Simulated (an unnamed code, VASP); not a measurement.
## One calculation of Ta19W, two programs

```xyz
20
Lattice="5.7486 0.0000 0.0000 -1.9162 5.4198 0.0000 0.0000 0.0000 21.3873" Properties=species:S:1:pos:R:3 pbc="T T T"
Ta    0.0000    0.0000    6.1187
Ta   -0.9581    2.7099    6.1149
Ta    2.8743    0.0000    6.1149
Ta    1.9162    2.7099    6.1154
Ta    0.9578    1.3545    8.3555
Ta    0.0015    4.0638    8.3563
Ta    3.8309    1.3560    8.3563
Ta    2.8746    4.0653    8.3555
Ta    1.9162    2.7099   10.7052
Ta    2.8743    0.0000   10.6980
Ta    4.7905    2.7099   10.6980
Ta    0.0000    0.0000   10.6902
Ta    2.8857    4.0810   13.0536
Ta    3.8153    1.3670   13.0342
Ta    0.0171    4.0528   13.0342
Ta    0.9467    1.3388   13.0536
Ta   -0.9581    2.7099   15.2785
Ta    2.8743    0.0000   15.2785
Ta    1.9162    2.7099   15.2825
W     0.0000    0.0000   15.1793
```

Alike in both runs: task single point; functional PBE; dispersion D3(BJ); k mesh 8 × 8 × 1; occupations methfessel-paxton of order 1, width 0.1 eV; no spin polarisation.

|  | VASP | unnamed code |
| --- | --- | --- |
| version | VASP 6.6.1 | unnamed code |
| potentials or method | VASP PAW PBE potentials, release 64 (Ta_pv, W_sv) | scalar-relativistic, plane waves, PAW |
| plane-wave cutoff (eV) | 400 | 420 |
| valence electrons in the cell | 223 | 261 |

The unnamed code gave:

```
gap on the k mesh at the Fermi level (eV) : none
rms of the force components (eV/Å)        : 0.065
```

Problem. Which values does VASP return?

Solution. gap on the k mesh at the Fermi level (eV): none; rms of the force components (eV/Å): 0.062.

A gap of «none» marks a metal or a gap that the smearing closes. VASP's potentials hold 223 valence electrons a cell and the unnamed code's 261, so a difference there can come from the potentials and not from the codes. The unnamed code's warnings: vacuum density over bound, xc potential rough in thin density.

Neither program's run includes spin-orbit coupling.

Run times:

|  | VASP | unnamed code |
| --- | --- | --- |
| wall time | not given | 56 s |
| run on | 1 core | 4 threads |
| processor | Intel Xeon 8259CL | Intel Xeon 6975P-C (Granite Rapids) |
| launch command | `mpirun -np 1 vasp_std > vasp.out` | `dft run input.yaml --threads 4 --pin off --max-ram 10240MiB --backend cpu --events-out ev --progress --plain --runs-dir out` |

Each run was timed once on a host shared with other jobs, which can slow it. A time includes anything else that the run computed. The unnamed code was a development build. These times show the scale of the cost.
